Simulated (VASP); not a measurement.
# Nb in VASP: a series of runs, part 2 of 2

VASP 6.6.1. Earlier steps stand in the parts before.

### 3 Single point, PBEsol

Input file INCAR:

```
SYSTEM = Nb
ALGO     = Normal         ! electronic algorithm
DIPOL    = 0.5 0.5 0.500
EDIFF    = 1E-6           ! SCF threshold, eV
ENCUT    = 400            ! plane-wave cutoff, eV
GGA      = PS             ! functional
GGA_COMPAT= .False.      
IDIPOL   = 3            
ISIF     = 2              ! what is computed and relaxed
ISMEAR   = 1              ! smearing method
LASPH    = .True.         ! aspherical terms in the spheres
LCHARG   = .False.        ! write CHGCAR
LDIPOL   = .True.       
LREAL    = .False.        ! projectors in reciprocal space
LWAVE    = .False.        ! write WAVECAR
NBANDS   = 40             ! bands
NELM     = 120            ! most SCF steps
NELMDL   = -8           
PREC     = Accurate       ! precision mode
SIGMA    = 0.1            ! smearing width, eV
```

Input file KPOINTS:

```
k-points
0
Gamma
  14 14 1
  0 0 0
```

Input file POSCAR:

```
Nb
1.0
    3.2706235890      0.0000000000      0.0000000000
    1.6353117940      2.3126801180      0.0000000000
    0.0000000000      0.0000000000     25.2507204740
Nb
5
Direct
    0.0000000000      0.0000000000      0.3168226431
    0.5000000000      1.0000000000      0.4084113215
    0.0000000000      0.0000000000      0.5000000000
    0.5000000000      1.0000000000      0.5915886785
    0.0000000000      0.0000000000      0.6831773569
```

Potentials or basis: VASP PAW PBE potentials, release 64 (Nb_sv).

Command:

```
$ cat potpaw_PBE.64/Nb_sv/POTCAR > POTCAR
$ mpirun -np 1 vasp_std > vasp.out
```

OUTCAR:

```text
SYSTEM = Nb
   EDIFF = 1E-6
   ENCUT = 400
   GGA = PS
   ISIF = 2
   ISMEAR = 1
   LASPH = .True.
   LREAL = .False.
   NELM = 120
   NELMDL = -8
   PREC = Accurate

 ion  position               nearest neighbor table
   1  0.000  0.000  0.317-   2 2.83   2 2.83
   2  0.500  0.000  0.408-   1 2.83   1 2.83   3 2.83   3 2.83
   3  0.000  0.000  0.500-   2 2.83   4 2.83   2 2.83   4 2.83
   4  0.500  0.000  0.592-   5 2.83   5 2.83   3 2.83   3 2.83
   5  0.000  0.000  0.683-   4 2.83   4 2.83

  LATTYP: Found a base centered orthorhombic cell.
 ALAT       =     3.2706235890
 B/A-ratio  =     1.4142135621
 C/A-ratio  =     7.7204605748

  Lattice vectors:

 A1 = (   1.6353117950,  -2.3126801180,   0.0000000000)
 A2 = (   1.6353117940,   2.3126801180,   0.0000000000)
 A3 = (   0.0000000000,   0.0000000000,  25.2507204740)

Analysis of symmetry for initial positions (statically):
=====================================================================
 Subroutine PRICEL returns:
 Original cell was already a primitive cell.

 Routine SETGRP: Setting up the symmetry group for a
 base centered orthorhombic supercell.

 Subroutine GETGRP returns: Found  8 space group operations
 (whereof  8 operations were pure point group operations)
 out of a pool of  8 trial point group operations.

The static configuration has the point symmetry D_2h.

Analysis of symmetry for dynamics (positions and initial velocities):
=====================================================================
 Subroutine PRICEL returns:
 Original cell was already a primitive cell.

 Routine SETGRP: Setting up the symmetry group for a
 base centered orthorhombic supercell.

 Subroutine GETGRP returns: Found  8 space group operations
 (whereof  8 operations were pure point group operations)
 out of a pool of  8 trial point group operations.

The dynamic configuration has the point symmetry D_2h.

 Subroutine INISYM returns: Found  8 space group operations
 (whereof  8 operations are pure point group operations),
 and found     1 'primitive' translations

----------------------------------------------------------------------------------------

                                     Primitive cell

  volume of cell :     190.9941

  direct lattice vectors                    reciprocal lattice vectors
     3.270623589  0.000000000  0.000000000     0.305752091 -0.216199377  0.000000000
     1.635311794  2.312680118  0.000000000     0.000000000  0.432398753  0.000000000
     0.000000000  0.000000000 25.250720474     0.000000000  0.000000000  0.039602830

  length of vectors
     3.270623589  2.832443114 25.250720474     0.374468305  0.432398753  0.039602830

  position of ions in fractional coordinates (direct lattice)
     0.000000000  0.000000000  0.316822643
     0.500000000  0.000000000  0.408411321
     0.000000000  0.000000000  0.500000000
     0.500000000  0.000000000  0.591588679
     0.000000000  0.000000000  0.683177357

  ion indices of the primitive-cell ions
   primitive index   ion index
                 1           1
                 2           2
                 3           3
                 4           4
                 5           5

----------------------------------------------------------------------------------------
[... 53 lines left out ...]
   number of dos      NEDOS =    301   number of ions     NIONS =      5
   total plane-waves  NPLWV =  72576
   dimension x,y,z NGX =    24 NGY =   18 NGZ =  168
   dimension x,y,z NGXF=    48 NGYF=   36 NGZF=  336
   ions per type =               5
   NGX,Y,Z   is equivalent  to a cutoff of  12.20, 10.56, 11.06 a.u.
   NGXF,Y,Z  is equivalent  to a cutoff of  24.40, 21.13, 22.12 a.u.
 SYSTEM =  Nb
   PREC   = accura    normal or accurate (medium, high low for compatibility)
   ISTART =      0    job   : 0-new  1-cont  2-samecut
   ICHARG =      2    charge: 1-file 2-atom 10-const
   ISPIN  =      1    spin polarized calculation?
   LNONCOLLINEAR =      F non collinear calculations
   LSORBIT =      F    spin-orbit coupling
   LASPH  =      T    aspherical Exc in radial PAW
   ENCUT  =  400.0 eV  29.40 Ry    5.42 a.u.   5.33  4.62 41.18*2*pi/ulx,y,z
   NELM   =    120;   NELMIN=  2; NELMDL= -8     # of ELM steps
   EDIFF  = 0.1E-05   stopping-criterion for ELM
   LREAL  =      F    real-space projection
   EDIFFG = 0.1E-04   stopping-criterion for IOM
   NSW    =      0    number of steps for IOM
   IBRION =     -1    ionic relax: 0-MD 1-quasi-New 2-CG
   NFREE  =      0    steps in history (QN), initial steepest desc. (CG)
   ISIF   =      2    stress and relaxation
   ISYM   =      2    0-nonsym 1-usesym 2-fastsym
   POTIM  = 0.5000    time-step for ionic-motion
   TEBEG  =    0.0;   TEEND  =   0.0 temperature during run
   PSTRESS=    0.0 pullay stress
   NELECT =      65.0000    total number of electrons
   NUPDOWN=      -1.0000    fix difference up-down
   EMIN   =  10.00;   EMAX   =-10.00  energy-range for DOS
   EFERMI =   0.00;   METHOD = LEGACY
   ISMEAR =     1;   SIGMA  =   0.10  broadening in eV -4-tet -1-fermi 0-gaus
   EFERMI_NEDOS =   21; number of points for ismear=-14 and -15
   IALGO  =     38    algorithm
   IMIX   =      4    mixing-type and parameters
     AMIX     =   0.40;   BMIX     =  1.00
     AMIX_MAG =   1.60;   BMIX_MAG =  1.00
  volume/ion in A,a.u.               =      38.20       257.78
  Fermi-wavevector in a.u.,A,eV,Ry     =   1.142982  2.159922 17.774752  1.306407
  Thomas-Fermi vector in A             =   2.279678
   LORBIT       =      0    0 simple, 1 ext, 2 COOP (PROOUT), +10 PAW based schemes
   GGA     = PS    functional components
   LHFCALC =     F    Hartree Fock is set to
   AEXX    =    0.0000 exact exchange contribution
   IVDW    =     0    specifies the selected vdW correction
   LEPSILON=     F    determine dielectric tensor
   LRPA    =     F    only Hartree local field effects (RPA)
 non-spin polarized calculation
 Methfessel and Paxton  Order N= 1 SIGMA  =   0.10
  energy-cutoff  :      400.00
  volume of cell :      190.99
 maximum number of plane-waves:      3519
 NGX is ok and might be reduce to    24

 dipolmoment           0.000000      0.000000      0.000000 electrons x Angstroem

 number of electron      64.9999996 magnetization

 dipolmoment           0.000000      0.000000     -0.000000 electrons x Angstroem

 Free energy of the ion-electron system (eV)
  ---------------------------------------------------
  ext. energy  EPLUGINS =         0.00000000
  ---------------------------------------------------
  free energy    TOTEN  =       -52.50064832 eV

  energy without entropy =      -52.49860954  energy(sigma->0) =      -52.49996873

 E-fermi :   2.8653     XC(G=0):  -6.7122

 val. band max:        2.8621469973   @ k =  -0.2857   0.1429   0.0000
 cond. band min:       2.8730558072   @ k =  -0.2857   0.2143   0.0000
 fundamental gap:      0.0109088099
 Fermi energy:         2.8652888803

 k-point     1 :       0.0000    0.0000    0.0000
  band No.  band energies     occupation
      1     -51.5972      2.00000
      2     -51.5961      2.00000
      3     -51.3349      2.00000
      4     -51.2535      2.00000
      5     -51.1396      2.00000
      6     -28.1355      2.00000
[... 1021 lines left out ...]
     39       4.9124      0.00000
     40       5.7613      0.00000

 [... further k-points ...]

------------------------ aborting loop because EDIFF is reached ----------------------------------------

 vacuum level on the upper side and lower side of the slab       (xc-potential included)        -0.156        -0.156

  FORCE on cell =-STRESS in cart. coord.  units (eV):
  Direction    XX          YY          ZZ          XY          YZ          ZX
  --------------------------------------------------------------------------------------
  -------------------------------------------------------------------------------------
  Total       -4.2307482     -5.0924138     -2.3643063      0.0000000      0.0000000      0.0000000
  in kB      -35.4901516    -42.7183398    -19.8332738      0.0000000      0.0000000      0.0000000
  external PRESSURE =     -32.6805884 kB  Pullay stress =       0.0000000 kB

 VOLUME and BASIS-vectors are now :
 -----------------------------------------------------------------------------
  energy-cutoff  :      400.00
  volume of cell :      190.99
      direct lattice vectors                 reciprocal lattice vectors
     3.270623589  0.000000000  0.000000000     0.305752091 -0.216199377  0.000000000
     1.635311794  2.312680118  0.000000000     0.000000000  0.432398753  0.000000000
     0.000000000  0.000000000 25.250720474     0.000000000  0.000000000  0.039602830

 POSITION                                       TOTAL-FORCE (eV/Angst)
 -----------------------------------------------------------------------------------
      0.00000      0.00000      8.00000        -0.000000      0.000000      0.377836
      1.63531      0.00000     10.31268         0.000000      0.000000     -0.347961
      0.00000      0.00000     12.62536         0.000000      0.000000      0.000000
      1.63531      0.00000     14.93804         0.000000      0.000000      0.347961
      0.00000      0.00000     17.25072        -0.000000      0.000000     -0.377836
 -----------------------------------------------------------------------------------
    total drift:                                0.000000      0.000000      0.000000

  FREE ENERGIE OF THE ION-ELECTRON SYSTEM (eV)
  ---------------------------------------------------
  free  energy   TOTEN  =       -52.5006483248 eV

  energy  without entropy=      -52.4986095373  energy(sigma->0) =      -52.49996873

 vacuum level on the upper side and lower side of the slab         7.418         7.418
```

Run time: 15 min. Hardware: 1 thread of Oxide Virtual Turin-like, shared host; peak memory 0.35 GiB.

Results:

* Free energy: -52.5006 eV
* Largest force: 0.378 eV/Å
* Band gap on the k mesh: zero (an odd number of electrons rules out a gap without spin polarisation)

Forces in eV/Å, atoms in the order of the input:
```
Nb   0.000  0.000  0.378
Nb   0.000  0.000 -0.348
Nb   0.000  0.000  0.000
Nb   0.000  0.000  0.348
Nb   0.000  0.000 -0.378
```

Levels at points of the mesh, in eV from the Fermi level:
```csv
k point,band 30,band 31,band 32,band 33,band 34,band 35
"(0.00, 0.00, 0.00)",-0.35,-0.31,0.14,0.16,0.27,0.64
"(0.50, 0.00, 0.00)",-1.47,-0.05,0.36,1.03,1.59,2.37
"(0.00, 0.50, 0.00)",-0.54,-0.07,0.93,1.86,1.91,1.95
```

Caveat: the PAW data sets were made with another functional, which shifts forces and pressure a little.
